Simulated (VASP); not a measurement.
Set up this calculation in VASP 6.6.1, as the native input.

```
Task                   : single point
Functional             : PBE
Dispersion             : D3(BJ)
Potentials or basis    : VASP PAW PBE potentials, release 64 (Sn_d, O)
Cutoff                 : 520 eV
k mesh                 : 7 × 7 × 1
Occupations            : gaussian, width 0.05 eV
Spin                   : no spin polarisation
Dipole correction      : yes
Further INCAR settings : ALGO = Normal; EDIFF = 1e-06; NBANDS = 50
```

The structure of SnO lies in POSCAR:

```
SnO
1.0
    3.8201636883      0.0000000000      0.0000000000
    0.0000000000      3.8201636883      0.0000000000
    0.0000000000      0.0000000000     22.2260802162
Sn O
4 4
Direct
    0.7500000000      0.2500000000      0.2024648501
    0.2500000000      0.7500000000      0.3087831971
    0.6250000000      1.2500000000      0.4977503906
    1.1250000000      0.7500000000      0.6040687375
    0.2500000000      0.2500000000      0.2556240236
    0.7500000000      0.7500000000      0.2556240236
    1.1250000000      1.2500000000      0.5509095640
    0.6250000000      0.7500000000      0.5509095640
```

This cell differs from its parent crystal: layers slid over each other.

The input as run:

INCAR

```
SYSTEM = SnO
ALGO = Normal
DIPOL = 0.5 0.5 0.403
EDIFF = 1E-6
ENCUT = 520
GGA = PE
IDIPOL = 3
ISIF = 2
ISMEAR = 0
IVDW = 12
LASPH = .True.
LCHARG = .False.
LDIPOL = .True.
LREAL = .False.
LWAVE = .False.
NBANDS = 50
NELM = 80
PREC = Accurate
SIGMA = 0.05
```

KPOINTS

```
k-points
0
Gamma
  7 7 1
  0 0 0
```

Potentials or basis: VASP PAW PBE potentials, release 64 (Sn_d, O).

Launch:

```bash
$ cat potpaw_PBE.64/Sn_d/POTCAR potpaw_PBE.64/O/POTCAR > POTCAR
$ mpirun -np 1 vasp_std > vasp.out
```

Results of the run:

The largest force is 0.182 eV/Å. The band gap on the k mesh is 2.57 eV (least direct gap 2.59 eV) and the dispersion energy per atom is -0.155 eV.

Caveat: the cell differs from its parent crystal (layers slid over each other); spin-orbit coupling is left out, which moves the levels of the heavy elements.

Wall time 5 min on 1 thread of Intel(R) Xeon(R) Platinum 8488C (Sapphire Rapids), on a shared host, peak memory 0.43 GiB.
